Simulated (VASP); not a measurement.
# Pb8CS8O in VASP: further runs

The runs below take Pb8CS8O through single point, with PBE.

Program: VASP 6.6.1. These are calculated values, not measurements. Logs are shortened: lines on timing, memory, paths and dates and some standing lists are left out, and cuts for length are marked.

### 1 The cell of the first run

The cell holds a slab with vacuum, 18 atoms: a = 8.498 Å, b = 8.498 Å, c = 20.717 Å, α = 90.00°, β = 90.00°, γ = 90.00°.

### 2 Single point, PBE

The input, INCAR:

```
SYSTEM = Pb8CS8O
  PREC = Accurate
  ENCUT = 520
  EDIFF = 1E-7
  ISMEAR = 0
  SIGMA = 0.05
  LREAL = Auto
  LASPH = .True.
  NELM = 100
  ALGO = Normal
  ISIF = 2
  LWAVE = .False.
  LCHARG = .False.
  LDIPOL = .True.
  IDIPOL = 3
  DIPOL = 0.5 0.5 0.282
  GGA = PE
  NBANDS = 100
```

The input, KPOINTS:

```
regular mesh
0
Gamma
  3 3 1
  0 0 0
```

The input, POSCAR:

```
Pb8CS8O
1.0
    8.4980431765      0.0000000000      0.0000000000
    0.0000000000      8.4980431765      0.0000000000
    0.0000000000      0.0000000000     20.7166259994
Pb S C O
8 8 1 1
Direct
    0.2500000000      0.2500000000      0.1930816341
    0.2500000000      0.7500000000      0.1930816341
    0.7500000000      0.2500000000      0.1930816341
    0.7500000000      0.7500000000      0.1930816341
    0.0000000000      0.0000000000      0.3242142808
    0.0000000000      0.5000000000      0.3242142808
    0.5000000000      0.0000000000      0.3242142808
    0.5000000000      0.5000000000      0.3242142808
    0.0000000000      0.0000000000      0.1930816341
    0.0000000000      0.5000000000      0.1930816341
    0.5000000000      0.0000000000      0.1930816341
    0.5000000000      0.5000000000      0.1930816341
    0.2500000000      0.2500000000      0.3230985962
    0.2500000000      0.7500000000      0.3230985962
    0.7500000000      0.2500000000      0.3230985962
    0.7500000000      0.7500000000      0.3230985962
    0.6729822694      0.0000000000      0.4690255064
    0.8270177306      0.0000000000      0.4690255064
```

Potentials or basis: VASP PAW PBE potentials, release 64 (Pb_d, S, C, O).

Launch:

```sh
cat potpaw_PBE.64/Pb_d/POTCAR potpaw_PBE.64/S/POTCAR potpaw_PBE.64/C/POTCAR potpaw_PBE.64/O/POTCAR > POTCAR
mpirun -np 1 vasp_std > vasp.out
```

OUTCAR:

```text
SYSTEM = Pb8CS8O
   PREC = Accurate
   ENCUT = 520
   EDIFF = 1E-7
   ISMEAR = 0
   LREAL = Auto
   LASPH = .True.
   NELM = 100
   ISIF = 2
   GGA = PE

 ion  position               nearest neighbor table
   1  0.250  0.250  0.193-  13 2.69  10 3.00  11 3.00  12 3.00   9 3.00   6 4.05   7 4.05   8 4.05
                             5 4.05
   2  0.250  0.750  0.193-  14 2.69  10 3.00  11 3.00  12 3.00   9 3.00   6 4.05   7 4.05   8 4.05
                             5 4.05
   3  0.750  0.250  0.193-  15 2.69  10 3.00  11 3.00  12 3.00   9 3.00   6 4.05   7 4.05   8 4.05
                             5 4.05
   4  0.750  0.750  0.193-  16 2.69  10 3.00  11 3.00  12 3.00   9 3.00   6 4.05   7 4.05   8 4.05
                             5 4.05
   5  0.000  0.000  0.324-   9 2.72  13 3.00  14 3.00  15 3.00  16 3.00   2 4.05   3 4.05   4 4.05
                             1 4.05
   6  0.000  0.500  0.324-  10 2.72  13 3.00  14 3.00  15 3.00  16 3.00   2 4.05   3 4.05   4 4.05
                             1 4.05
   7  0.500  0.000  0.324-  11 2.72  13 3.00  14 3.00  15 3.00  16 3.00   2 4.05   3 4.05   4 4.05
                             1 4.05
   8  0.500  0.500  0.324-  12 2.72  13 3.00  14 3.00  15 3.00  16 3.00   2 4.05   3 4.05   4 4.05
                             1 4.05
   9  0.000  0.000  0.193-   5 2.72   2 3.00   3 3.00   4 3.00   1 3.00
  10  0.000  0.500  0.193-   6 2.72   2 3.00   3 3.00   4 3.00   1 3.00
  11  0.500  0.000  0.193-   7 2.72   2 3.00   3 3.00   4 3.00   1 3.00
  12  0.500  0.500  0.193-   8 2.72   2 3.00   3 3.00   4 3.00   1 3.00
  13  0.250  0.250  0.323-   1 2.69   5 3.00   6 3.00   7 3.00   8 3.00
  14  0.250  0.750  0.323-   2 2.69   5 3.00   6 3.00   7 3.00   8 3.00
  15  0.750  0.250  0.323-   3 2.69   5 3.00   6 3.00   7 3.00   8 3.00
  16  0.750  0.750  0.323-   4 2.69   5 3.00   6 3.00   7 3.00   8 3.00
  17  0.673  0.000  0.469-  18 1.31
  18  0.827  0.000  0.469-  17 1.31

  LATTYP: Found a simple tetragonal cell.
 ALAT       =     8.4980431765
 C/A-ratio  =     2.4378113372

  Lattice vectors:

 A1 = (   8.4980431765,   0.0000000000,   0.0000000000)
 A2 = (   0.0000000000,   8.4980431765,   0.0000000000)
 A3 = (   0.0000000000,   0.0000000000,  20.7166259994)

Analysis of symmetry for initial positions (statically):
=====================================================================
 Subroutine PRICEL returns:
 Original cell was already a primitive cell.

 Routine SETGRP: Setting up the symmetry group for a
 simple tetragonal supercell.

 Subroutine GETGRP returns: Found  2 space group operations
 (whereof  2 operations were pure point group operations)
 out of a pool of 16 trial point group operations.

The static configuration has the point symmetry C_1h.

Analysis of symmetry for dynamics (positions and initial velocities):
=====================================================================
 Subroutine PRICEL returns:
 Original cell was already a primitive cell.

 Routine SETGRP: Setting up the symmetry group for a
 simple tetragonal supercell.

 Subroutine GETGRP returns: Found  2 space group operations
 (whereof  2 operations were pure point group operations)
 out of a pool of 16 trial point group operations.

The dynamic configuration has the point symmetry C_1h.

 Subroutine INISYM returns: Found  2 space group operations
 (whereof  2 operations are pure point group operations),
 and found     1 'primitive' translations

----------------------------------------------------------------------------------------

                                     Primitive cell

  volume of cell :    1496.0871

  direct lattice vectors                    reciprocal lattice vectors
     8.498043176  0.000000000  0.000000000     0.117674149  0.000000000  0.000000000
     0.000000000  8.498043176  0.000000000     0.000000000  0.117674149  0.000000000
     0.000000000  0.000000000 20.716625999     0.000000000  0.000000000  0.048270409

  length of vectors
     8.498043176  8.498043176 20.716625999     0.117674149  0.117674149  0.048270409

  position of ions in fractional coordinates (direct lattice)
     0.250000000  0.250000000  0.193081634
     0.250000000  0.750000000  0.193081634
     0.750000000  0.250000000  0.193081634
     0.750000000  0.750000000  0.193081634
     0.000000000  0.000000000  0.324214281
     0.000000000  0.500000000  0.324214281
[... 10 lines left out ...]
     0.672982269  0.000000000  0.469025506
     0.827017731  0.000000000  0.469025506

  ion indices of the primitive-cell ions
   primitive index   ion index
                 1           1
                 2           2
                 3           3
                 4           4
                 5           5
                 6           6
[... 10 lines left out ...]
                17          17
                18          18

----------------------------------------------------------------------------------------

 KPOINTS: regular mesh

Automatic generation of k-mesh.
 Grid dimensions read from file:
 generate k-points for:    3    3    1

 Generating k-lattice:

  Cartesian coordinates                     Fractional coordinates (reciprocal lattice)
     0.039224716  0.000000000  0.000000000     0.333333333  0.000000000  0.000000000
     0.000000000  0.039224716  0.000000000     0.000000000  0.333333333  0.000000000
     0.000000000  0.000000000  0.048270409     0.000000000  0.000000000  1.000000000

  Length of vectors
     0.039224716  0.039224716  0.048270409

  Shift w.r.t. Gamma in fractional coordinates (k-lattice)
     0.000000000  0.000000000  0.000000000

 Subroutine IBZKPT returns following result:
 ===========================================

 Found      4 irreducible k-points:

 Following reciprocal coordinates:
            Coordinates               Weight
  0.000000  0.000000  0.000000      1.000000
  0.333333  0.000000  0.000000      2.000000
  0.000000  0.333333  0.000000      2.000000
  0.333333  0.333333  0.000000      4.000000
   k-points           NKPTS =      4   k-points in BZ     NKDIM =      4   number of bands    NBANDS=    100
   number of dos      NEDOS =    301   number of ions     NIONS =     18
   total plane-waves  NPLWV = 655360
   dimension x,y,z NGX =    64 NGY =   64 NGZ =  160
   dimension x,y,z NGXF=   128 NGYF=  128 NGZF=  320
   ions per type =               8   8   1   1
   NGX,Y,Z   is equivalent  to a cutoff of  12.52, 12.52, 12.84 a.u.
   NGXF,Y,Z  is equivalent  to a cutoff of  25.04, 25.04, 25.68 a.u.
 SYSTEM =  Pb8CS8O
   PREC   = accura    normal or accurate (medium, high low for compatibility)
   ISTART =      0    job   : 0-new  1-cont  2-samecut
   ICHARG =      2    charge: 1-file 2-atom 10-const
   ISPIN  =      1    spin polarized calculation?
   LNONCOLLINEAR =      F non collinear calculations
   LSORBIT =      F    spin-orbit coupling
   LASPH  =      T    aspherical Exc in radial PAW
   ENCUT  =  520.0 eV  38.22 Ry    6.18 a.u.  15.80 15.80 38.52*2*pi/ulx,y,z
   NELM   =    100;   NELMIN=  2; NELMDL= -5     # of ELM steps
   EDIFF  = 0.1E-06   stopping-criterion for ELM
   LREAL  =      T    real-space projection
   EDIFFG = 0.1E-05   stopping-criterion for IOM
   NSW    =      0    number of steps for IOM
   IBRION =     -1    ionic relax: 0-MD 1-quasi-New 2-CG
   NFREE  =      0    steps in history (QN), initial steepest desc. (CG)
   ISIF   =      2    stress and relaxation
   ISYM   =      2    0-nonsym 1-usesym 2-fastsym
   POTIM  = 0.5000    time-step for ionic-motion
   TEBEG  =    0.0;   TEEND  =   0.0 temperature during run
   PSTRESS=    0.0 pullay stress
   NELECT =     170.0000    total number of electrons
   NUPDOWN=      -1.0000    fix difference up-down
   EMIN   =  10.00;   EMAX   =-10.00  energy-range for DOS
   EFERMI =   0.00;   METHOD = LEGACY
   ISMEAR =     0;   SIGMA  =   0.05  broadening in eV -4-tet -1-fermi 0-gaus
   EFERMI_NEDOS =   21; number of points for ismear=-14 and -15
   IALGO  =     38    algorithm
   IMIX   =      4    mixing-type and parameters
     AMIX     =   0.40;   BMIX     =  1.00
     AMIX_MAG =   1.60;   BMIX_MAG =  1.00
  volume/ion in A,a.u.               =      83.12       560.89
  Fermi-wavevector in a.u.,A,eV,Ry     =   0.792937  1.498434  8.554657  0.628750
  Thomas-Fermi vector in A             =   1.898774
   LORBIT       =      0    0 simple, 1 ext, 2 COOP (PROOUT), +10 PAW based schemes
   GGA     = PE    functional components
   LHFCALC =     F    Hartree Fock is set to
   AEXX    =    0.0000 exact exchange contribution
   IVDW    =     0    specifies the selected vdW correction
   LEPSILON=     F    determine dielectric tensor
   LRPA    =     F    only Hartree local field effects (RPA)
 non-spin polarized calculation
 Gauss-broadening in eV      SIGMA  =   0.05
  energy-cutoff  :      520.00
  volume of cell :     1496.09
 maximum number of plane-waves:     40322
 NGX is ok and might be reduce to    64

 dipolmoment           0.000000      0.000000     -0.003062 electrons x Angstroem

 number of electron     170.0000034 magnetization

 dipolmoment           0.000000      0.000000      0.022611 electrons x Angstroem

 Free energy of the ion-electron system (eV)
  ---------------------------------------------------
  ext. energy  EPLUGINS =         0.00000000
  ---------------------------------------------------
  free energy    TOTEN  =       -82.96394141 eV

  energy without entropy =      -82.96394141  energy(sigma->0) =      -82.96394141

 E-fermi :  -1.6749     XC(G=0):  -3.4623

 val. band max:       -1.9119693292   @ k =   0.0000   0.0000   0.0000
 cond. band min:      -0.7159811733   @ k =   0.3333   0.0000   0.0000
 fundamental gap:      1.1959881559
 Fermi energy:        -1.6748545712

 k-point     1 :       0.0000    0.0000    0.0000
  band No.  band energies     occupation
      1     -24.0429      2.00000
      2     -18.1859      2.00000
      3     -18.1841      2.00000
      4     -18.1565      2.00000
      5     -18.1231      2.00000
      6     -18.1070      2.00000
[... 389 lines left out ...]
     96       1.3290      0.00000
     97       1.7492      0.00000
 [bands above 97 left out]

------------------------ aborting loop because EDIFF is reached ----------------------------------------

 vacuum level on the upper side and lower side of the slab       (xc-potential included)         0.021        -0.034

  FORCE on cell =-STRESS in cart. coord.  units (eV):
  Direction    XX          YY          ZZ          XY          YZ          ZX
  --------------------------------------------------------------------------------------
  -------------------------------------------------------------------------------------
  Total      -13.2056933      0.2044135     -0.0950394      0.0000000      0.0000000      0.0182538
  in kB      -14.1421323      0.2189088     -0.1017788      0.0000000      0.0000000      0.0195482
  external PRESSURE =      -4.6750008 kB  Pullay stress =       0.0000000 kB

 VOLUME and BASIS-vectors are now :
 -----------------------------------------------------------------------------
  energy-cutoff  :      520.00
  volume of cell :     1496.09
      direct lattice vectors                 reciprocal lattice vectors
     8.498043176  0.000000000  0.000000000     0.117674149  0.000000000  0.000000000
     0.000000000  8.498043176  0.000000000     0.000000000  0.117674149  0.000000000
     0.000000000  0.000000000 20.716625999     0.000000000  0.000000000  0.048270409

 POSITION                                       TOTAL-FORCE (eV/Angst)
 -----------------------------------------------------------------------------------
      2.12451      2.12451      4.00000        -0.009824      0.002016     -0.158669
      2.12451      6.37353      4.00000        -0.009824     -0.002016     -0.158669
      6.37353      2.12451      4.00000         0.011491     -0.004496     -0.161314
      6.37353      6.37353      4.00000         0.011491      0.004496     -0.161314
      0.00000      0.00000      6.71663         0.012329      0.000000      0.046675
      0.00000      4.24902      6.71663         0.001804      0.000000      0.013252
[... 10 lines left out ...]
      5.71903      0.00000      9.71663        10.228780      0.000000     -0.051138
      7.02803      0.00000      9.71663       -10.226405      0.000000      0.100528
 -----------------------------------------------------------------------------------
    total drift:                               -0.001261      0.000000      0.006824

  FREE ENERGIE OF THE ION-ELECTRON SYSTEM (eV)
  ---------------------------------------------------
  free  energy   TOTEN  =       -82.9639414116 eV

  energy  without entropy=      -82.9639414116  energy(sigma->0) =      -82.96394141

 vacuum level on the upper side and lower side of the slab         2.854         2.797
```

Run time: 79 min. Hardware: 1 thread of Intel Xeon 8259CL, shared host; peak memory 1.4 GiB.

What came out:

```yaml
Free_energy: -82.9639 eV
Largest_force: 10.229 eV/Å
Band_gap_on_the_k_mesh: 1.20 eV (least direct gap 1.21 eV)
```

Forces on the atoms (eV/Å):
```
Pb   -0.010   0.002  -0.159
Pb   -0.010  -0.002  -0.159
Pb    0.011  -0.004  -0.161
Pb    0.011   0.004  -0.161
Pb    0.012   0.000   0.047
Pb    0.002   0.000   0.013
Pb   -0.031   0.000   0.030
Pb   -0.005   0.000   0.006
S    -0.015   0.000   0.130
S     0.000   0.000   0.176
S     0.009   0.000   0.176
S     0.001   0.000   0.176
S     0.020  -0.006  -0.027
S     0.020   0.006  -0.027
S    -0.009   0.013  -0.055
S    -0.009  -0.013  -0.055
C    10.229   0.000  -0.051
O   -10.226   0.000   0.101
```

Caveat: spin-orbit coupling is left out, which moves the levels of the heavy elements.

### 3 Single point, PBE

The input, INCAR:

```
SYSTEM = Pb8CS8O
PREC = Accurate ; ENCUT = 520
EDIFF = 1E-6 ; ISMEAR = 0
SIGMA = 0.05 ; LREAL = Auto
LASPH = .TRUE. ; NELM = 80
ALGO = Normal ; ISIF = 2
LWAVE = .FALSE. ; LCHARG = .FALSE.
LDIPOL = .TRUE. ; IDIPOL = 3
DIPOL = 0.5 0.5 0.273 ; GGA = PE
NBANDS = 100
```

The input, KPOINTS:

```
regular mesh
0
G
  3 3 1
  0 0 0
```

POSCAR, as its differences from that of step 2:

```diff
@@ -24,3 +24,3 @@
     0.7500000000      0.7500000000      0.3230985962
-    0.6729822694      0.0000000000      0.4690255064
-    0.8270177306      0.0000000000      0.4690255064
+    0.6829257350      0.0000000000      0.3937236691
+    0.8170742650      0.0000000000      0.3937236691
```

Potentials or basis: VASP PAW PBE potentials, release 64 (Pb_d, S, C, O).

Launch:

```sh
cat potpaw_PBE.64/Pb_d/POTCAR potpaw_PBE.64/S/POTCAR potpaw_PBE.64/C/POTCAR potpaw_PBE.64/O/POTCAR > POTCAR
mpirun -np 1 vasp_std > vasp.out
```

Wall time 41 min (1 thread of Intel Xeon Platinum 8259CL at 2.50GHz (Skylake/Cascade Lake), shared host); peak memory 1.4 GiB.

Results (log left out):

| Property | Result |
| --- | --- |
| Free energy | -80.0081 eV |
| Largest force | 4.926 eV/Å |
| Band gap on the k mesh | 1.07 eV |

Forces on the atoms (eV/Å):
```
Pb   0.038 -0.131 -0.272
Pb   0.038  0.131 -0.272
Pb  -0.081 -0.110 -0.335
Pb  -0.081  0.110 -0.335
Pb   3.404  0.000 -2.916
Pb   0.127  0.000 -0.109
Pb  -3.555  0.000 -3.036
Pb  -0.027  0.000 -0.113
S   -0.135  0.000 -0.297
S    0.014  0.000  0.278
S    0.177  0.000 -0.495
S   -0.043  0.000  0.225
S    0.025  0.211  0.214
S    0.025 -0.211  0.214
S   -0.241  1.043 -0.705
S   -0.241 -1.043 -0.705
C   -0.724  0.000  3.903
O    1.280  0.000  4.757
```

Levels at points of the mesh, in eV from the valence-band top:
| k point | band 83 | band 84 | band 85 | band 86 | band 87 | band 88 |
| --- | --- | --- | --- | --- | --- | --- |
| (0.00, 0.00, 0.00) | -0.16 | -0.09 | 0.00 | 1.07 | 1.30 | 1.73 |

Caveat: spin-orbit coupling is left out, which moves the levels of the heavy elements.
